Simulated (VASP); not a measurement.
ZnO:

```
Zn O
1.0
     3.27179    0.00000    0.00000
    -1.63590    2.83346    0.00000
     0.00000    0.00000   10.63028
Zn O
4 4
Direct
  0.00000 0.00000 0.99944
  0.33333 0.66667 0.24965
  0.00000 0.00000 0.49944
  0.66667 0.33333 0.74965
  0.00000 0.00000 0.18807
  0.33333 0.66667 0.43783
  0.00000 0.00000 0.68807
  0.66667 0.33333 0.93783
```

* Program: VASP 6.6.1
* Task: relaxation of cell and atoms
* Functional: r2SCAN
* Potentials or basis: VASP PAW PBE potentials, release 64 (Zn, O)
* Cutoff: 600 eV
* k mesh: 12 × 12 × 2
* Occupations: fermi-dirac, width 0.02 eV
* Spin: no spin polarisation

At the start: pressure -5.2 GPa; volume 12.32 Å³/atom.

**Question.** Where does the relaxation end?

**Answer.** Over 13 steps the energy falls by 8.2 meV/atom and the volume is 11.86 Å³/atom (-3.7 %); space group P6_3mc (No. 186, to 0.1 Å) before and after.

Step by step:
| step | energy change (eV) | largest force (eV/Å) | pressure (GPa) | volume (Å³) |
| --- | --- | --- | --- | --- |
| 1 | 0.0000 | 0.0123 | -5.23 | 98.55 |
| 2 | -0.0474 | 0.0148 | 3.26 | 92.92 |
| 3 | -0.0654 | 0.0059 | 0.19 | 94.76 |
| 4 | -0.0654 | 0.0056 | 0.03 | 94.88 |
| 5 | -0.0653 | 0.0055 | -0.11 | 94.96 |
| 6 | -0.0653 | 0.0087 | -0.12 | 94.95 |
| 7 | -0.0653 | 0.0118 | -0.11 | 94.95 |
| 8 | -0.0654 | 0.0086 | -0.02 | 94.89 |
| 9 | -0.0654 | 0.0080 | 0.00 | 94.89 |
| 10 | -0.0654 | 0.0071 | 0.03 | 94.88 |
| 11 | -0.0654 | 0.0054 | -0.01 | 94.89 |
| 12 | -0.0654 | 0.0025 | -0.11 | 94.90 |
| 13 | -0.0654 | 0.0046 | 0.01 | 94.90 |

Final structure:
```xyz
8
Lattice="3.2323 0.0000 0.0000 -1.6161 2.7992 0.0000 0.0000 0.0000 10.4883" Properties=species:S:1:pos:R:3 pbc="T T T"
Zn    0.0000    0.0000   10.4811
Zn    0.0000    1.8661    2.6181
Zn    0.0000    0.0000    5.2369
Zn    1.6161    0.9331    7.8622
O     0.0000    0.0000    1.9732
O     0.0000    1.8661    4.5932
O     0.0000    0.0000    7.2173
O     1.6161    0.9331    9.8373
```

Caveat: the PAW data sets were made with another functional, which shifts forces and pressure a little.

The r2SCAN cell relaxation behind this (8 atoms in its input) needed 15 min (wall time) on 4 MPI ranks of Intel Xeon 6975P-C (Granite Rapids). Command: `mpirun -np 4 vasp_std > vasp.out`. The host was shared with other jobs.
